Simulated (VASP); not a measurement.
# CaO (Fm-3m) in VASP: a series of runs

Runs on CaO. Level: LDA. Tasks: relaxation of cell and atoms, single point.

Program: VASP 6.6.1. These are calculated values, not measurements. Logs are shortened: lines on timing, memory, paths and dates and some standing lists are left out, and cuts for length are marked.

**1. The cell of the first run**

The structure is cubic, space group Fm-3m (No. 225). Conventional cell: a = 4.780 Å, b = 4.780 Å, c = 4.780 Å, α = 90.00°, β = 90.00°, γ = 90.00°. Within 3.2 Å of Ca (site symmetry m-3m) lie 6 O at 2.39 Å. Within 3.2 Å of O (site symmetry m-3m) lie 6 Ca at 2.39 Å.

**2. Relaxation of cell and atoms, LDA**

File INCAR:

```
SYSTEM = CaO
ALGO = Normal ; EDIFF = 1E-7
EDIFFG = -0.002 ; ENCUT = 600
GGA = CA ; GGA_COMPAT = .False.
IBRION = 2 ; ISIF = 3
ISMEAR = 0 ; LASPH = .True.
LCHARG = .False. ; LREAL = .False.
LWAVE = .False. ; NELM = 120
NELMIN = 4 ; NSW = 100
PREC = Accurate ; SIGMA = 0.02
```

File KPOINTS:

```
k-points
0
Gamma
  8 8 8
  0 0 0
```

File POSCAR:

```
CaO
1.0
    0.0000000000      2.3900000000      2.3900000000
    2.3900000000      0.0000000000      2.3900000000
    2.3900000000      2.3900000000      0.0000000000
Ca O
1 1
Direct
    0.0000000000      0.0000000000      0.0000000000
    0.5000000000      0.5000000000      0.5000000000
```

Potentials or basis: VASP PAW LDA potentials, release 64 (Ca_sv, O).

Command:

```bash
> cat potpaw_LDA.64/Ca_sv/POTCAR potpaw_LDA.64/O/POTCAR > POTCAR
> mpirun -np 1 vasp_std > vasp.out
```

OUTCAR:

```text
SYSTEM = CaO
   EDIFF = 1E-7
   EDIFFG = -0.002
   ENCUT = 600
   GGA = CA
   IBRION = 2
   ISIF = 3
   ISMEAR = 0
   LASPH = .True.
   LREAL = .False.
   NELM = 120
   NELMIN = 4
   NSW = 100
   PREC = Accurate

 ion  position               nearest neighbor table
   1  0.000  0.000  0.000-   2 2.39   2 2.39   2 2.39   2 2.39   2 2.39   2 2.39
   2  0.500  0.500  0.500-   1 2.39   1 2.39   1 2.39   1 2.39   1 2.39   1 2.39

  LATTYP: Found a face centered cubic cell.
 ALAT       =     4.7800000000

  Lattice vectors:

 A1 = (   0.0000000000,   2.3900000000,   2.3900000000)
 A2 = (   2.3900000000,   0.0000000000,   2.3900000000)
 A3 = (   2.3900000000,   2.3900000000,   0.0000000000)

Analysis of symmetry for initial positions (statically):
=====================================================================
 Subroutine PRICEL returns:
 Original cell was already a primitive cell.

 Routine SETGRP: Setting up the symmetry group for a
 face centered cubic supercell.

 Subroutine GETGRP returns: Found 48 space group operations
 (whereof 48 operations were pure point group operations)
 out of a pool of 48 trial point group operations.

The static configuration has the point symmetry O_h .

Analysis of symmetry for dynamics (positions and initial velocities):
=====================================================================
 Subroutine PRICEL returns:
 Original cell was already a primitive cell.

 Routine SETGRP: Setting up the symmetry group for a
 face centered cubic supercell.

 Subroutine GETGRP returns: Found 48 space group operations
 (whereof 48 operations were pure point group operations)
 out of a pool of 48 trial point group operations.

The dynamic configuration has the point symmetry O_h .

 Subroutine INISYM returns: Found 48 space group operations
 (whereof 48 operations are pure point group operations),
 and found     1 'primitive' translations

----------------------------------------------------------------------------------------

                                     Primitive cell

  volume of cell :      27.3038

  direct lattice vectors                    reciprocal lattice vectors
     0.000000000  2.390000000  2.390000000    -0.209205021  0.209205021  0.209205021
     2.390000000  0.000000000  2.390000000     0.209205021 -0.209205021  0.209205021
     2.390000000  2.390000000  0.000000000     0.209205021  0.209205021 -0.209205021

  length of vectors
     3.379970414  3.379970414  3.379970414     0.362353725  0.362353725  0.362353725

  position of ions in fractional coordinates (direct lattice)
     0.000000000  0.000000000  0.000000000
     0.500000000  0.500000000  0.500000000

  ion indices of the primitive-cell ions
   primitive index   ion index
                 1           1
                 2           2

----------------------------------------------------------------------------------------

 KPOINTS: k-points

Automatic generation of k-mesh.
 Grid dimensions read from file:
 generate k-points for:    8    8    8

 Generating k-lattice:

  Cartesian coordinates                     Fractional coordinates (reciprocal lattice)
    -0.026150628  0.026150628  0.026150628     0.125000000  0.000000000  0.000000000
     0.026150628 -0.026150628  0.026150628     0.000000000  0.125000000  0.000000000
     0.026150628  0.026150628 -0.026150628     0.000000000  0.000000000  0.125000000

  Length of vectors
     0.045294216  0.045294216  0.045294216

  Shift w.r.t. Gamma in fractional coordinates (k-lattice)
     0.000000000  0.000000000  0.000000000

 Subroutine IBZKPT returns following result:
 ===========================================

 Found     29 irreducible k-points:

 Following reciprocal coordinates:
            Coordinates               Weight
  0.000000  0.000000  0.000000      1.000000
  0.125000  0.000000  0.000000      8.000000
  0.250000  0.000000  0.000000      8.000000
  0.375000  0.000000  0.000000      8.000000
  0.500000  0.000000  0.000000      4.000000
  0.125000  0.125000  0.000000      6.000000
[... 16 lines left out ...]
  0.500000  0.250000  0.125000     48.000000
 -0.375000  0.250000  0.125000     24.000000
 [... further k-points ...]
   k-points           NKPTS =     29   k-points in BZ     NKDIM =     29   number of bands    NBANDS=     12
   number of dos      NEDOS =    301   number of ions     NIONS =      2
   total plane-waves  NPLWV =  21952
   dimension x,y,z NGX =    28 NGY =   28 NGZ =   28
   dimension x,y,z NGXF=    56 NGYF=   56 NGZF=   56
   ions per type =               1   1
   NGX,Y,Z   is equivalent  to a cutoff of  13.77, 13.77, 13.77 a.u.
   NGXF,Y,Z  is equivalent  to a cutoff of  27.54, 27.54, 27.54 a.u.
 SYSTEM =  CaO
   PREC   = accura    normal or accurate (medium, high low for compatibility)
   ISTART =      0    job   : 0-new  1-cont  2-samecut
   ICHARG =      2    charge: 1-file 2-atom 10-const
   ISPIN  =      1    spin polarized calculation?
   LNONCOLLINEAR =      F non collinear calculations
   LSORBIT =      F    spin-orbit coupling
   LASPH  =      T    aspherical Exc in radial PAW
   ENCUT  =  600.0 eV  44.10 Ry    6.64 a.u.   6.75  6.75  6.75*2*pi/ulx,y,z
   NELM   =    120;   NELMIN=  4; NELMDL= -5     # of ELM steps
   EDIFF  = 0.1E-06   stopping-criterion for ELM
   LREAL  =      F    real-space projection
   EDIFFG = -.2E-02   stopping-criterion for IOM
   NSW    =    100    number of steps for IOM
   IBRION =      2    ionic relax: 0-MD 1-quasi-New 2-CG
   NFREE  =      1    steps in history (QN), initial steepest desc. (CG)
   ISIF   =      3    stress and relaxation
   ISYM   =      2    0-nonsym 1-usesym 2-fastsym
   POTIM  = 0.5000    time-step for ionic-motion
   TEBEG  =    0.0;   TEEND  =   0.0 temperature during run
   PSTRESS=    0.0 pullay stress
   NELECT =      16.0000    total number of electrons
   NUPDOWN=      -1.0000    fix difference up-down
   EMIN   =  10.00;   EMAX   =-10.00  energy-range for DOS
   EFERMI =   0.00;   METHOD = LEGACY
   ISMEAR =     0;   SIGMA  =   0.02  broadening in eV -4-tet -1-fermi 0-gaus
   EFERMI_NEDOS =   21; number of points for ismear=-14 and -15
   IALGO  =     38    algorithm
   IMIX   =      4    mixing-type and parameters
     AMIX     =   0.40;   BMIX     =  1.00
     AMIX_MAG =   1.60;   BMIX_MAG =  1.00
  volume/ion in A,a.u.               =      13.65        92.13
  Fermi-wavevector in a.u.,A,eV,Ry     =   1.369957  2.588843 25.535171  1.876782
  Thomas-Fermi vector in A             =   2.495786
   LORBIT       =      0    0 simple, 1 ext, 2 COOP (PROOUT), +10 PAW based schemes
   GGA     = CA    functional components
   LHFCALC =     F    Hartree Fock is set to
   AEXX    =    0.0000 exact exchange contribution
   IVDW    =     0    specifies the selected vdW correction
   LEPSILON=     F    determine dielectric tensor
   LRPA    =     F    only Hartree local field effects (RPA)
 conjugate gradient relaxation of ions
 non-spin polarized calculation
 Gauss-broadening in eV      SIGMA  =   0.02
  energy-cutoff  :      600.00
  volume of cell :       27.30
 maximum number of plane-waves:       941
   NGX = 13   NGY = 13   NGZ = 13

--------------------------------------- Ionic step        1  -------------------------------------------

 number of electron      15.9999997 magnetization

 Free energy of the ion-electron system (eV)
  ---------------------------------------------------
  ext. energy  EPLUGINS =         0.00000000
  ---------------------------------------------------
  free energy    TOTEN  =       -14.20980774 eV

  energy without entropy =      -14.20980774  energy(sigma->0) =      -14.20980774

------------------------ aborting loop because EDIFF is reached ----------------------------------------

  FORCE on cell =-STRESS in cart. coord.  units (eV):
  Direction    XX          YY          ZZ          XY          YZ          ZX
  --------------------------------------------------------------------------------------
  -------------------------------------------------------------------------------------
  Total       -0.7896369     -0.7896369     -0.7896369      0.0000000      0.0000000      0.0000000
  in kB      -46.3355519    -46.3355519    -46.3355519      0.0000000      0.0000000      0.0000000
  external PRESSURE =     -46.3355519 kB  Pullay stress =       0.0000000 kB

 VOLUME and BASIS-vectors are now :
 -----------------------------------------------------------------------------
  energy-cutoff  :      600.00
  volume of cell :       27.30
      direct lattice vectors                 reciprocal lattice vectors
     0.000000000  2.390000000  2.390000000    -0.209205021  0.209205021  0.209205021
     2.390000000  0.000000000  2.390000000     0.209205021 -0.209205021  0.209205021
     2.390000000  2.390000000  0.000000000     0.209205021  0.209205021 -0.209205021
[... 37 lines left out ...]
 POSITION                                       TOTAL-FORCE (eV/Angst)
 -----------------------------------------------------------------------------------
      4.68895      2.34448      2.34448         0.000000     -0.000000      0.000000
      2.34448      2.34448      2.34448        -0.000000      0.000000     -0.000000
 -----------------------------------------------------------------------------------
    total drift:                                0.000000      0.000000      0.000000

  FREE ENERGIE OF THE ION-ELECTRON SYSTEM (eV)
  ---------------------------------------------------
  free  energy   TOTEN  =       -14.2220571509 eV

  energy  without entropy=      -14.2220571509  energy(sigma->0) =      -14.22205715

--------------------------------------- Ionic step        3  -------------------------------------------

 number of electron      15.9999998 magnetization

 Free energy of the ion-electron system (eV)
  ---------------------------------------------------
  ext. energy  EPLUGINS =         0.00000000
  ---------------------------------------------------
  free energy    TOTEN  =       -14.22563774 eV

  energy without entropy =      -14.22563774  energy(sigma->0) =      -14.22563774

 E-fermi :   2.4774     XC(G=0): -11.3066

 val. band max:        2.3460057911   @ k =   0.0000   0.0000   0.0000
 cond. band min:       5.7714979760   @ k =   0.5000   0.5000   0.0000
 fundamental gap:      3.4254921849
 Fermi energy:         2.4774144638

 k-point     1 :       0.0000    0.0000    0.0000
  band No.  band energies     occupation
      1     -34.4991      2.00000
      2     -15.4979      2.00000
      3     -15.4979      2.00000
      4     -15.4979      2.00000
      5     -12.9716      2.00000
      6       2.3460      2.00000
      7       2.3460      2.00000
      8       2.3460      2.00000
      9       7.3762      0.00000
     10       8.5822      0.00000
     11       8.5822      0.00000
     12       8.5822      0.00000

 k-point     2 :       0.1250    0.0000    0.0000
  band No.  band energies     occupation
      1     -34.4784      2.00000
      2     -15.7930      2.00000
      3     -15.5076      2.00000
      4     -15.5076      2.00000
      5     -12.6688      2.00000
      6       1.7768      2.00000
      7       2.1064      2.00000
      8       2.1064      2.00000
      9       8.0692      0.00000
     10       8.5478      0.00000
     11       8.8728      0.00000
     12       8.8728      0.00000
[... 316 lines left out ...]
 k-point    24 :      -0.3750    0.2500    0.1250
  band No.  band energies     occupation
      1     -34.3339      2.00000
      2     -16.6565      2.00000
      3     -15.8046      2.00000
      4     -15.6575      2.00000
      5     -11.8237      2.00000
      6       0.1540      2.00000
      7       1.1418      2.00000
      8       1.1863      2.00000
      9       9.2035      0.00000
     10       9.2736      0.00000
     11      11.3941      0.00000
     12      11.6885      0.00000

 [... further k-points ...]

------------------------ aborting loop because EDIFF is reached ----------------------------------------

  FORCE on cell =-STRESS in cart. coord.  units (eV):
  Direction    XX          YY          ZZ          XY          YZ          ZX
  --------------------------------------------------------------------------------------
  -------------------------------------------------------------------------------------
  Total        0.0000303      0.0000303      0.0000303      0.0000000      0.0000000      0.0000000
  in kB        0.0018471      0.0018471      0.0018471      0.0000000      0.0000000      0.0000000
  external PRESSURE =       0.0018471 kB  Pullay stress =       0.0000000 kB

 VOLUME and BASIS-vectors are now :
 -----------------------------------------------------------------------------
  energy-cutoff  :      600.00
  volume of cell :       26.25
      direct lattice vectors                 reciprocal lattice vectors
     0.000000000  2.358807254  2.358807254    -0.211971537  0.211971537  0.211971537
     2.358807254 -0.000000000  2.358807254     0.211971537 -0.211971537  0.211971537
     2.358807254  2.358807254  0.000000000     0.211971537  0.211971537 -0.211971537

 POSITION                                       TOTAL-FORCE (eV/Angst)
 -----------------------------------------------------------------------------------
      0.00000      0.00000      0.00000         0.000000     -0.000000      0.000000
      2.35881      2.35881      2.35881        -0.000000      0.000000     -0.000000
 -----------------------------------------------------------------------------------
    total drift:                                0.000000      0.000000      0.000000

  FREE ENERGIE OF THE ION-ELECTRON SYSTEM (eV)
  ---------------------------------------------------
  free  energy   TOTEN  =       -14.2256377389 eV

  energy  without entropy=      -14.2256377389  energy(sigma->0) =      -14.22563774

 reached required accuracy - stopping structural energy minimisation
```

Run time: 17 s. Hardware: 1 thread of Intel Xeon 8481C, shared host; peak memory 0.16 GiB.

What came out:

| Item | Value |
| --- | --- |
| Free energy | -14.2256 eV |
| Relaxed volume | 13.12 Å³/atom |
| Relaxed cell | a = 3.336 Å, b = 3.336 Å, c = 3.336 Å, α = 60.00°, β = 60.00°, γ = 60.00° |
| Space group after relaxing (to 0.1 Å) | Fm-3m (No. 225) |
| Energy gained by relaxing | 7.9 meV/atom |
| Ionic steps | 3 |
| Pressure after relaxing | 0.0 GPa |
| Band gap on the k mesh | 3.43 eV (least direct gap 3.79 eV) |

Step by step:
```csv
step,energy change (eV),largest force (eV/Å),pressure (GPa),volume (Å³)
1,0.0000,0.0000,-4.63,27.30
2,-0.0122,0.0000,2.45,25.77
3,-0.0158,0.0000,0.00,26.25
```

Final structure:
```
Ca O
1.0
     0.00000    2.35881    2.35881
     2.35881    0.00000    2.35881
     2.35881    2.35881    0.00000
Ca O
1 1
Cartesian
  0.0000 0.0000 0.0000
  2.3588 2.3588 2.3588
```

Levels at points of the mesh, in eV from the valence-band top:
| k point | band 5 | band 6 | band 7 | band 8 | band 9 | band 10 | band 11 | band 12 |
| --- | --- | --- | --- | --- | --- | --- | --- | --- |
| (0.00, 0.00, 0.00) | -15.32 | 0.00 | 0.00 | 0.00 | 5.03 | 6.24 | 6.24 | 6.24 |
| (0.50, 0.00, 0.00) | -13.81 | -2.85 | -1.35 | -1.35 | 7.22 | 8.61 | 8.61 | 8.74 |
| (0.50, 0.50, 0.00) | -15.07 | -1.27 | -0.36 | -0.36 | 3.43 | 8.44 | 9.20 | 9.92 |

A k mesh can miss the band edges.

**3. Single point, LDA**

This run uses another cell than the first one, of 13.04 Å³/atom.

File INCAR:

```
PREC = Accurate
ENCUT = 600
EDIFF = 1E-6
ISMEAR = 0
SIGMA = 0.02
LREAL = False
LASPH = True
NELM = 120
ALGO = Normal
ISIF = 2
LWAVE = False
LCHARG = True
LELF = True
LVHAR = True
NBANDS = 15
GGA_COMPAT = False
```

File KPOINTS:

```
Automatic mesh
0
Gamma
  8 8 8
```

File POSCAR:

```
CaO
1.0
    0.0000000000      2.3536832588      2.3536832588
    2.3536832588      0.0000000000      2.3536832588
    2.3536832588      2.3536832588      0.0000000000
Ca O
1 1
Direct
    0.0000000000      0.0000000000      0.0000000000
    0.5000000000      0.5000000000      0.5000000000
```

Potentials or basis: VASP PAW LDA potentials, release 64 (Ca_sv, O).

Command:

```bash
> cat potpaw_LDA.64/Ca_sv/POTCAR potpaw_LDA.64/O/POTCAR > POTCAR
> mpirun -np 1 vasp_std > vasp.out
```

Run time: 14 s. Hardware: 1 thread of Intel Xeon 8481C, shared host; peak memory 0.15 GiB.

Results (log left out):

- Free energy: -14.2230 eV
- Pressure: 0.9 GPa
- Band gap on the k mesh: 3.42 eV (least direct gap 3.78 eV)

Levels at points of the mesh, in eV from the valence-band top:
```
           k point  band 6  band 7  band 8  band 9  band 10  band 11
(0.00, 0.00, 0.00)    0.00    0.00    0.00    5.09     6.25     6.25
(0.50, 0.00, 0.00)   -2.86   -1.36   -1.36    7.25     8.65     8.65
(0.50, 0.50, 0.00)   -1.27   -0.36   -0.36    3.42     8.49     9.23
```

A k mesh can miss the band edges.
